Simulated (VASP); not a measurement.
# As3Se in VASP: further runs

As3Se is run at these levels: PBE; tasks: single point.

Program: VASP 6.6.1. These are calculated values, not measurements. Logs are shortened: lines on timing, memory, paths and dates and some standing lists are left out, and cuts for length are marked.

## 1. The cell of the first run

The structure is cubic, space group Im-3m (No. 229). Conventional cell: a = 5.531 Å, b = 5.531 Å, c = 5.531 Å, α = 90.00°, β = 90.00°, γ = 90.00°. As (site symmetry 4/mmm) has 4 As at 2.77 Å and 2 Se at 2.77 Å within 3.6 Å. Se (site symmetry m-3m) has 6 As at 2.77 Å within 3.6 Å.

## 2. Single point, PBE

File INCAR:

```
SYSTEM = As3Se
ALGO = Normal
EDIFF = 1E-6
ENCUT = 500
GGA = PE
GGA_COMPAT = .False.
ISIF = 2
ISMEAR = 0
LASPH = .True.
LCHARG = .False.
LREAL = .False.
LWAVE = .False.
NBANDS = 18
NELM = 120
PREC = Accurate
SIGMA = 0.2
```

File KPOINTS:

```
k-points
0
Gamma
  5 5 5
  0 0 0
```

File POSCAR:

```
As3Se
1.0
   -2.7656760416      2.7656760416      2.7656760416
    2.7656760416     -2.7656760416      2.7656760416
    2.7656760416      2.7656760416     -2.7656760416
As Se
3 1
Direct
    0.0000000000      0.5000000000      0.5000000000
    0.5000000000      0.0000000000      0.5000000000
    0.5000000000      0.5000000000      0.0000000000
    0.0000000000      0.0000000000      0.0000000000
```

Potentials or basis: VASP PAW PBE potentials, release 64 (As, Se).

Started as:

```sh
> cat potpaw_PBE.64/As/POTCAR potpaw_PBE.64/Se/POTCAR > POTCAR
> mpirun -np 1 vasp_std > vasp.out
```

OUTCAR:

```text
SYSTEM = As3Se
   EDIFF = 1E-6
   ENCUT = 500
   GGA = PE
   ISIF = 2
   ISMEAR = 0
   LASPH = .True.
   LREAL = .False.
   NELM = 120
   PREC = Accurate

 ion  position               nearest neighbor table
   1  0.000  0.500  0.500-   2 2.77   3 2.77   4 2.77   4 2.77   3 2.77   2 2.77
   2  0.500  0.000  0.500-   1 2.77   3 2.77   4 2.77   3 2.77   4 2.77   1 2.77
   3  0.500  0.500  0.000-   1 2.77   2 2.77   4 2.77   2 2.77   1 2.77   4 2.77
   4  0.000  0.000  0.000-   1 2.77   2 2.77   3 2.77   1 2.77   2 2.77   3 2.77

  LATTYP: Found a body centered cubic cell.
 ALAT       =     5.5313520832

  Lattice vectors:

 A1 = (  -2.7656760416,   2.7656760416,   2.7656760416)
 A2 = (   2.7656760416,  -2.7656760416,   2.7656760416)
 A3 = (   2.7656760416,   2.7656760416,  -2.7656760416)

Analysis of symmetry for initial positions (statically):
=====================================================================
 Subroutine PRICEL returns:
 Original cell was already a primitive cell.

 Routine SETGRP: Setting up the symmetry group for a
 body centered cubic supercell.

 Subroutine GETGRP returns: Found 48 space group operations
 (whereof 48 operations were pure point group operations)
 out of a pool of 48 trial point group operations.

The static configuration has the point symmetry O_h .

Analysis of symmetry for dynamics (positions and initial velocities):
=====================================================================
 Subroutine PRICEL returns:
 Original cell was already a primitive cell.

 Routine SETGRP: Setting up the symmetry group for a
 body centered cubic supercell.

 Subroutine GETGRP returns: Found 48 space group operations
 (whereof 48 operations were pure point group operations)
 out of a pool of 48 trial point group operations.

The dynamic configuration has the point symmetry O_h .

 Subroutine INISYM returns: Found 48 space group operations
 (whereof 48 operations are pure point group operations),
 and found     1 'primitive' translations

----------------------------------------------------------------------------------------

                                     Primitive cell

  volume of cell :      84.6182

  direct lattice vectors                    reciprocal lattice vectors
    -2.765676042  2.765676042  2.765676042     0.000000000  0.180787624  0.180787624
     2.765676042 -2.765676042  2.765676042     0.180787624  0.000000000  0.180787624
     2.765676042  2.765676042 -2.765676042     0.180787624  0.180787624  0.000000000

  length of vectors
     4.790291421  4.790291421  4.790291421     0.255672310  0.255672310  0.255672310

  position of ions in fractional coordinates (direct lattice)
     0.000000000  0.500000000  0.500000000
     0.500000000  0.000000000  0.500000000
     0.500000000  0.500000000  0.000000000
     0.000000000  0.000000000  0.000000000

  ion indices of the primitive-cell ions
   primitive index   ion index
                 1           1
                 2           2
                 3           3
                 4           4

----------------------------------------------------------------------------------------

 KPOINTS: k-points

Automatic generation of k-mesh.
 Grid dimensions read from file:
 generate k-points for:    5    5    5

 Generating k-lattice:

  Cartesian coordinates                     Fractional coordinates (reciprocal lattice)
     0.000000000  0.036157525  0.036157525     0.200000000  0.000000000  0.000000000
     0.036157525  0.000000000  0.036157525     0.000000000  0.200000000  0.000000000
     0.036157525  0.036157525  0.000000000     0.000000000  0.000000000  0.200000000

  Length of vectors
     0.051134462  0.051134462  0.051134462

  Shift w.r.t. Gamma in fractional coordinates (k-lattice)
     0.000000000  0.000000000  0.000000000

 Subroutine IBZKPT returns following result:
 ===========================================

 Found     10 irreducible k-points:

 Following reciprocal coordinates:
            Coordinates               Weight
  0.000000  0.000000  0.000000      1.000000
  0.200000  0.000000  0.000000     12.000000
  0.400000  0.000000  0.000000     12.000000
  0.200000  0.200000  0.000000     24.000000
  0.400000  0.200000  0.000000     24.000000
  0.200000  0.200000  0.200000      8.000000
 -0.200000  0.200000  0.200000      6.000000
 -0.400000  0.400000  0.200000     24.000000
 -0.400000 -0.400000  0.200000      8.000000
 -0.400000  0.400000  0.400000      6.000000
   k-points           NKPTS =     10   k-points in BZ     NKDIM =     10   number of bands    NBANDS=     18
   number of dos      NEDOS =    301   number of ions     NIONS =      4
   total plane-waves  NPLWV =  46656
   dimension x,y,z NGX =    36 NGY =   36 NGZ =   36
   dimension x,y,z NGXF=    72 NGYF=   72 NGZF=   72
   ions per type =               3   1
   NGX,Y,Z   is equivalent  to a cutoff of  12.49, 12.49, 12.49 a.u.
   NGXF,Y,Z  is equivalent  to a cutoff of  24.99, 24.99, 24.99 a.u.
 SYSTEM =  As3Se
   PREC   = accura    normal or accurate (medium, high low for compatibility)
   ISTART =      0    job   : 0-new  1-cont  2-samecut
   ICHARG =      2    charge: 1-file 2-atom 10-const
   ISPIN  =      1    spin polarized calculation?
   LNONCOLLINEAR =      F non collinear calculations
   LSORBIT =      F    spin-orbit coupling
   LASPH  =      T    aspherical Exc in radial PAW
   ENCUT  =  500.0 eV  36.75 Ry    6.06 a.u.   8.73  8.73  8.73*2*pi/ulx,y,z
   NELM   =    120;   NELMIN=  2; NELMDL= -5     # of ELM steps
   EDIFF  = 0.1E-05   stopping-criterion for ELM
   LREAL  =      F    real-space projection
   EDIFFG = 0.1E-04   stopping-criterion for IOM
   NSW    =      0    number of steps for IOM
   IBRION =     -1    ionic relax: 0-MD 1-quasi-New 2-CG
   NFREE  =      0    steps in history (QN), initial steepest desc. (CG)
   ISIF   =      2    stress and relaxation
   ISYM   =      2    0-nonsym 1-usesym 2-fastsym
   POTIM  = 0.5000    time-step for ionic-motion
   TEBEG  =    0.0;   TEEND  =   0.0 temperature during run
   PSTRESS=    0.0 pullay stress
   NELECT =      21.0000    total number of electrons
   NUPDOWN=      -1.0000    fix difference up-down
   EMIN   =  10.00;   EMAX   =-10.00  energy-range for DOS
   EFERMI =   0.00;   METHOD = LEGACY
   ISMEAR =     0;   SIGMA  =   0.20  broadening in eV -4-tet -1-fermi 0-gaus
   EFERMI_NEDOS =   21; number of points for ismear=-14 and -15
   IALGO  =     38    algorithm
   IMIX   =      4    mixing-type and parameters
     AMIX     =   0.40;   BMIX     =  1.00
     AMIX_MAG =   1.60;   BMIX_MAG =  1.00
  volume/ion in A,a.u.               =      21.15       142.76
  Fermi-wavevector in a.u.,A,eV,Ry     =   1.028790  1.944131 14.400520  1.058408
  Thomas-Fermi vector in A             =   2.162804
   LORBIT       =      0    0 simple, 1 ext, 2 COOP (PROOUT), +10 PAW based schemes
   GGA     = PE    functional components
   LHFCALC =     F    Hartree Fock is set to
   AEXX    =    0.0000 exact exchange contribution
   IVDW    =     0    specifies the selected vdW correction
   LEPSILON=     F    determine dielectric tensor
   LRPA    =     F    only Hartree local field effects (RPA)
 non-spin polarized calculation
 Gauss-broadening in eV      SIGMA  =   0.20
  energy-cutoff  :      500.00
  volume of cell :       84.62
 maximum number of plane-waves:      2160
   NGX = 17   NGY = 17   NGZ = 17

 number of electron      21.0000003 magnetization

 Free energy of the ion-electron system (eV)
  ---------------------------------------------------
  ext. energy  EPLUGINS =         0.00000000
  ---------------------------------------------------
  free energy    TOTEN  =       -17.08932157 eV

  energy without entropy =      -17.03424229  energy(sigma->0) =      -17.06178193

 E-fermi :   5.2652     XC(G=0): -10.1582

 val. band max:        5.0136998050   @ k =   0.2000   0.2000   0.2000
 cond. band min:       5.3261567201   @ k =   0.2000   0.2000   0.2000
 fundamental gap:      0.3124569151
 Fermi energy:         5.2652399382

 k-point     1 :       0.0000    0.0000    0.0000
  band No.  band energies     occupation
      1      -9.9511      2.00000
      2      -5.5066      2.00000
      3      -3.3881      2.00000
      4      -3.3881      2.00000
      5       0.5225      2.00000
      6       0.5225      2.00000
[... 10 lines left out ...]
     17      12.4152      0.00000
     18      12.4152      0.00000

 k-point     2 :       0.2000    0.0000    0.0000
  band No.  band energies     occupation
      1      -9.6612      2.00000
      2      -5.9066      2.00000
      3      -4.1494      2.00000
      4      -3.7659      2.00000
      5       0.3533      2.00000
      6       1.0949      2.00000
[... 10 lines left out ...]
     17      10.7765      0.00000
     18      10.8692      0.00000

 k-point     3 :       0.4000    0.0000    0.0000
  band No.  band energies     occupation
      1      -8.9407      2.00000
      2      -6.8563      2.00000
      3      -5.0125      2.00000
      4      -4.2161      2.00000
      5       0.1108      2.00000
      6       0.8021      2.00000
[... 10 lines left out ...]
     17      11.2310      0.00000
     18      11.2704      0.00000

 k-point     4 :       0.2000    0.2000    0.0000
  band No.  band energies     occupation
      1      -9.1417      2.00000
      2      -6.4422      2.00000
      3      -5.1821      2.00000
      4      -4.0844      2.00000
      5       0.6589      2.00000
      6       0.7731      2.00000
[... 81 lines left out ...]
      4      -2.9482      2.00000
      5      -0.7167      2.00000
      6      -0.0494      2.00000
[... 10 lines left out ...]
     17      11.1007      0.00000
     18      13.1177      0.00000

 k-point     9 :      -0.4000   -0.4000    0.2000
  band No.  band energies     occupation
      1      -8.5533      2.00000
      2      -6.4773      2.00000
      3      -6.4773      2.00000
      4      -2.5513      2.00000
      5      -0.4390      2.00000
      6      -0.2821      2.00000
[... 10 lines left out ...]
     17      11.4436      0.00000
     18      12.2352      0.00000

 k-point    10 :      -0.4000    0.4000    0.4000
  band No.  band energies     occupation
      1      -8.5505      2.00000
      2      -6.5638      2.00000
      3      -6.1476      2.00000
      4      -1.5301      2.00000
      5      -1.3133      2.00000
      6      -1.3133      2.00000
[... 10 lines left out ...]
     17      11.1432      0.00000
     18      11.8748      0.00000

------------------------ aborting loop because EDIFF is reached ----------------------------------------

  FORCE on cell =-STRESS in cart. coord.  units (eV):
  Direction    XX          YY          ZZ          XY          YZ          ZX
  --------------------------------------------------------------------------------------
  -------------------------------------------------------------------------------------
  Total        0.0189747      0.0189747      0.0189747      0.0000000      0.0000000      0.0000000
  in kB        0.3592705      0.3592705      0.3592705      0.0000000      0.0000000      0.0000000
  external PRESSURE =       0.3592705 kB  Pullay stress =       0.0000000 kB

 VOLUME and BASIS-vectors are now :
 -----------------------------------------------------------------------------
  energy-cutoff  :      500.00
  volume of cell :       84.62
      direct lattice vectors                 reciprocal lattice vectors
    -2.765676042  2.765676042  2.765676042     0.000000000  0.180787624  0.180787624
     2.765676042 -2.765676042  2.765676042     0.180787624  0.000000000  0.180787624
     2.765676042  2.765676042 -2.765676042     0.180787624  0.180787624  0.000000000

 POSITION                                       TOTAL-FORCE (eV/Angst)
 -----------------------------------------------------------------------------------
      2.76568      0.00000      0.00000         0.000000     -0.000000      0.000000
      0.00000      2.76568      0.00000        -0.000000      0.000000     -0.000000
      0.00000      0.00000      2.76568        -0.000000      0.000000      0.000000
      0.00000      0.00000      0.00000         0.000000     -0.000000      0.000000
 -----------------------------------------------------------------------------------
    total drift:                                0.000000      0.000000     -0.000000

  FREE ENERGIE OF THE ION-ELECTRON SYSTEM (eV)
  ---------------------------------------------------
  free  energy   TOTEN  =       -17.0893215695 eV

  energy  without entropy=      -17.0342422870  energy(sigma->0) =      -17.06178193
```

Run time: 8 s. Hardware: 1 thread of Intel Xeon 6975P-C (Granite Rapids), shared host; peak memory 0.2 GiB.

What came out:

- Free energy: -17.0893 eV
- Pressure: 0.0 GPa

## 3. Single point, PBE

File INCAR:

```
SYSTEM = As3Se
PREC = Accurate
ENCUT = 500
EDIFF = 1E-6
ISMEAR = 0
SIGMA = 0.2
LREAL = .False.
LASPH = .True.
NELM = 120
ALGO = Normal
ISIF = 2
LWAVE = .False.
LCHARG = .False.
GGA = PE
NBANDS = 18
GGA_COMPAT = .False.
```

File KPOINTS:

```
Automatic mesh
0
Gamma
  5 5 5
  0 0 0
```

File POSCAR:

```
As3Se
1.0
    3.9087613849      2.2567244394      1.5981694677
   -3.9087613849      2.2567244394      1.5981694677
    0.0000000000     -4.5134488739      1.5981694746
As Se
3 1
Direct
    0.5115374695      0.0086784461      0.5115374695
    0.5115374695      0.5115374695      0.0086784461
    0.0086784461      0.5115374695      0.5115374695
   -0.0078534252     -0.0078534252     -0.0078534252
```

Potentials or basis: VASP PAW PBE potentials, release 64 (As, Se).

Started as:

```sh
> cat potpaw_PBE.64/As/POTCAR potpaw_PBE.64/Se/POTCAR > POTCAR
> mpirun -np 1 vasp_std > vasp.out
```

Wall time 12 s (1 thread of Intel Xeon 6975P-C (Granite Rapids), shared host); peak memory 0.2 GiB.

The run converged. Its results:

```
Free energy   : -17.0894 eV
Pressure      : 0.2 GPa
Largest force : 0.023 eV/Å
```

Forces on the atoms (eV/Å):
```
As  -0.004  0.002 -0.008
As   0.000 -0.005 -0.008
As   0.004  0.002 -0.008
Se   0.000  0.000  0.023
```

Levels at points of the mesh, in eV from the Fermi level:
```
           k point  band 7  band 8  band 9  band 10  band 11  band 12  band 13  band 14
(0.00, 0.00, 0.00)   -4.74   -3.97   -3.97    -3.96     2.55     2.68     2.68     3.30
```
